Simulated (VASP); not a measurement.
Input of a VASP 6.6.1 run:

Contents of POSCAR:

```
TiOs
1.0
    3.0800000000      0.0000000000      0.0000000000
    0.0000000000      3.0800000000      0.0000000000
    0.0000000000      0.0000000000      3.0800000000
Ti Os
1 1
Direct
    0.5140589700      0.4903482200      0.4933225200
   -0.0013696700     -0.0020674500      0.0031253400
```

The input INCAR.step1:

```
PREC     = Accurate       # precision mode
ENCUT    = 600            # plane-wave cutoff, eV
ISMEAR   = -1             # smearing method
SIGMA    = 0.05           # smearing width, eV
LREAL    = False          # projectors in reciprocal space
LASPH    = True           # aspherical terms in the spheres
NELM     = 100            # most SCF steps
GGA      = PE             # functional
ALGO     = Normal         # electronic algorithm
EDIFF    = 1E-4           # SCF threshold, eV
LWAVE    = True           # write WAVECAR
LCHARG   = False          # write CHGCAR
```

The input INCAR.step2:

```
PREC     = Accurate       # precision mode
ENCUT    = 600            # plane-wave cutoff, eV
EDIFF    = 1E-7           # SCF threshold, eV
ISMEAR   = -1             # smearing method
SIGMA    = 0.05           # smearing width, eV
LREAL    = False          # projectors in reciprocal space
LASPH    = True           # aspherical terms in the spheres
NELM     = 100            # most SCF steps
ALGO     = Normal         # electronic algorithm
ISIF     = 3              # what is computed and relaxed
LWAVE    = False          # write WAVECAR
LCHARG   = False          # write CHGCAR
METAGGA  = R2SCAN         # meta-GGA
LMIXTAU  = True         
IBRION   = 2              # ionic algorithm
NSW      = 100            # ionic steps
EDIFFG   = -0.01          # ionic threshold
ISTART   = 1
```

Contents of KPOINTS:

```
Automatic mesh
0
Gamma
  7 7 7
```

Potentials or basis: VASP PAW PBE potentials, release 64 (Ti_sv, Os).

Command:

```sh
$ cat potpaw_PBE.64/Ti_sv/POTCAR potpaw_PBE.64/Os/POTCAR > POTCAR
$ cp INCAR.step1 INCAR
$ mpirun -np 1 vasp_std > vasp.out
$ cp INCAR.step2 INCAR
$ mpirun -np 1 vasp_std > vasp.out
```

Question: Predict the space group after relaxing (to 0.1 Å).

Answer: Pm-3m (No. 221).

Question: Estimate the relaxed volume.

Answer: 14.69 Å³/atom.

Question: Estimate the relaxed cell.

Answer: a = 3.086 Å, b = 3.086 Å, c = 3.086 Å, α = 89.99°, β = 90.02°, γ = 90.02°.

Final structure:
```xyz
2
Lattice="3.0860 -0.0005 -0.0007 -0.0005 3.0860 0.0003 -0.0007 0.0003 3.0860" Properties=species:S:1:pos:R:3 pbc="T T T"
Ti    1.5621    1.5248    1.5373
Os    0.0183    3.0684    3.0810
```

Caveat: the PAW data sets were made with another functional, which shifts forces and pressure a little. Zero-point motion and thermal expansion aren't in these numbers.

Time and hardware: the r2SCAN cell relaxation behind this (2 atoms in its input) took 44 min of wall time on one MPI rank of Intel Xeon Platinum 8259CL (Skylake/Cascade Lake). The host was shared, so the time is rough.
